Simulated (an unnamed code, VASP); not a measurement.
## One calculation of I, two programs

INCAR

```
SYSTEM = I
PREC = Accurate
ENCUT = 520
EDIFF = 1E-7
ISMEAR = 0
SIGMA = 0.1
LREAL = .FALSE.
LASPH = .TRUE.
NELM = 80
ALGO = Normal
ISIF = 2
LWAVE = .FALSE.
LCHARG = .FALSE.
GGA = PS
NBANDS = 10
```

KPOINTS

```
regular mesh
0
G
  12 12 18
  0 0 0
```

Contents of POSCAR:

```
I
1.0
    2.3815021441     -3.8532960852      0.0306378432
    2.3815021441      3.8532960852      0.0306378432
   -1.4919811304      0.0000000000      2.2685043466
I
1
Direct
    0.5000000000      0.5000000000      0.5000000000
```

Input for the unnamed code:

```yaml
crystal:
  lattice:
    - [2.3815021441, -3.8532960852, 0.0306378432]
    - [2.3815021441, 3.8532960852, 0.0306378432]
    - [-1.4919811304, 0.0, 2.2685043466]
  atoms:
    - { symbol: I, position: [0.5, 0.5, 0.5] }
basis:
  ecutwfc: 420
kpoints:
  mp_grid: { grid: [12, 12, 18] }
hamiltonian:
  xc: pbesol
scf:
  occupations: { method: gaussian, width: 0.1 }
output:
  forces: true
  stress: true
  eigenvalues: true
  populations: true
```

Alike in both runs: task single point; functional PBEsol; k mesh 12 × 12 × 18; occupations gaussian, width 0.1 eV; no spin polarisation.

|  | VASP | unnamed code |
| --- | --- | --- |
| version | VASP 6.6.1 | unnamed code |
| potentials or method | VASP PAW PBE potentials, release 64 (I) | scalar-relativistic, plane waves, PAW |
| plane-wave cutoff (eV) | 520 | 420 |
| valence electrons in the cell | 7 | 17 |

|  | VASP | unnamed code | unnamed code less VASP |
| --- | --- | --- | --- |
| gap on the k mesh at the Fermi level (eV) | none | none | - |
| pressure (GPa) | 5.6 | 5.6 | 0.00 |
| traceless stress, the component that is largest in VASP (GPa) | -9.18 | -9.18 | -0.002 |

VASP's potentials were made for PBE, not for PBEsol. A gap of «none» marks a metal or a gap that the smearing closes. The functional is the same, so the differences come from potentials, cutoffs and numerics. VASP's potentials hold 7 valence electrons a cell and the unnamed code's 17, so a difference there can come from the potentials and not from the codes.

Spin-orbit coupling is off throughout.
